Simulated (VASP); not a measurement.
A run of VASP 6.6.1 is set up as follows.

INCAR

```
PREC = Accurate
ENCUT = 600
EDIFF = 1E-7
ISMEAR = 0
SIGMA = 0.02
LREAL = False
LASPH = True
NELM = 120
ALGO = Normal
ISIF = 4
LWAVE = False
LCHARG = False
IBRION = 2
NSW = 50
EDIFFG = -0.01
GGA_COMPAT = False
NELMIN = 4
```

File KPOINTS:

```
Automatic mesh
0
Gamma
  12 12 4
```

Contents of POSCAR:

```
BN
1.0
    2.4577980868      0.0000000000      0.0000000000
   -1.2288990434      2.1285155806      0.0000000000
    0.0000000000      0.0000000000      6.0594039664
B N
2 2
Direct
    0.3333333333      0.6666666667      0.2500000000
    0.6666666667      0.3333333333      0.7500000000
    0.3333333333      0.6666666667      0.7500000000
    0.6666666667      0.3333333333      0.2500000000
```

Potentials or basis: VASP PAW LDA potentials, release 64 (B, N).

Launch:

```console
$ cat potpaw_LDA.64/B/POTCAR potpaw_LDA.64/N/POTCAR > POTCAR
$ mpirun -np 1 vasp_std > vasp.out
```

Question: What does it give for the band gap on the k mesh?

Answer: 3.92 eV (least direct gap 4.21 eV).

Final structure:
```yaml
crystal:
  lattice:
    - [2.48293, 0.00000, 0.00000]
    - [-1.24146, 2.15028, 0.00000]
    - [0.00000, 0.00000, 5.93737]
  atoms:
    - { symbol: B, position: [0.33333, 0.66667, 0.25000] }
    - { symbol: B, position: [0.66667, 0.33333, 0.75000] }
    - { symbol: N, position: [0.33333, 0.66667, 0.75000] }
    - { symbol: N, position: [0.66667, 0.33333, 0.25000] }
```

A k mesh can miss the band edges.

Time and hardware: the LDA cell relaxation behind this (4 atoms in its input) took 47 s on one MPI rank of Intel Xeon (Emerald Rapids). The host was shared, so the time is rough.
